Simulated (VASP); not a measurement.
A run of VASP 6.6.1 is set up as follows.

INCAR

```
SYSTEM = ZrO2
ALGO     = Normal         ! electronic algorithm
EDIFF    = 1E-7           ! SCF threshold, eV
EDIFFG   = -0.001         ! ionic threshold
ENCUT    = 600            ! plane-wave cutoff, eV
GGA      = PS             ! functional
GGA_COMPAT= .FALSE.      
IBRION   = 2              ! ionic algorithm
ISIF     = 3              ! what is computed and relaxed
ISMEAR   = 0              ! smearing method
LASPH    = .TRUE.         ! aspherical terms in the spheres
LCHARG   = .FALSE.        ! write CHGCAR
LREAL    = .FALSE.        ! projectors in reciprocal space
LWAVE    = .FALSE.        ! write WAVECAR
NELM     = 120            ! most SCF steps
NELMIN   = 4            
NSW      = 80             ! ionic steps
PREC     = Accurate       ! precision mode
SIGMA    = 0.01           ! smearing width, eV
```

Contents of KPOINTS:

```
k-points
0
G
  8 8 8
  0 0 0
```

Contents of POSCAR:

```
ZrO2
1.0
    0.0000000000      2.5321252559      2.5321252559
    2.5321252559      0.0000000000      2.5321252559
    2.5321252559      2.5321252559      0.0000000000
Zr O
1 2
Direct
    0.0000000000      0.0000000000      0.0000000000
    0.2500000000      0.2500000000      0.2500000000
    0.7500000000      0.7500000000      0.7500000000
```

Potentials or basis: VASP PAW PBE potentials, release 64 (Zr_sv, O).

Run with:

```console
$ cat potpaw_PBE.64/Zr_sv/POTCAR potpaw_PBE.64/O/POTCAR > POTCAR
$ mpirun -np 1 vasp_std > vasp.out
```

(1) What does it give for the relaxed cell?

(2) What does it give for the space group after relaxing (to 0.1 Å)?

(3) Predict the relaxed volume.

Answers

(1) a = 3.582 Å, b = 3.582 Å, c = 3.582 Å, α = 60.00°, β = 60.00°, γ = 60.00°.

(2) Fm-3m (No. 225).

(3) 10.83 Å³/atom.

Caveat: the PAW data sets were made with another functional, which shifts forces and pressure a little.

The PBEsol cell relaxation behind this (3 atoms in its input) took 1.8 min (wall time) on one MPI rank of Intel Xeon 8259CL. The host was shared with other jobs, which can slow a run.
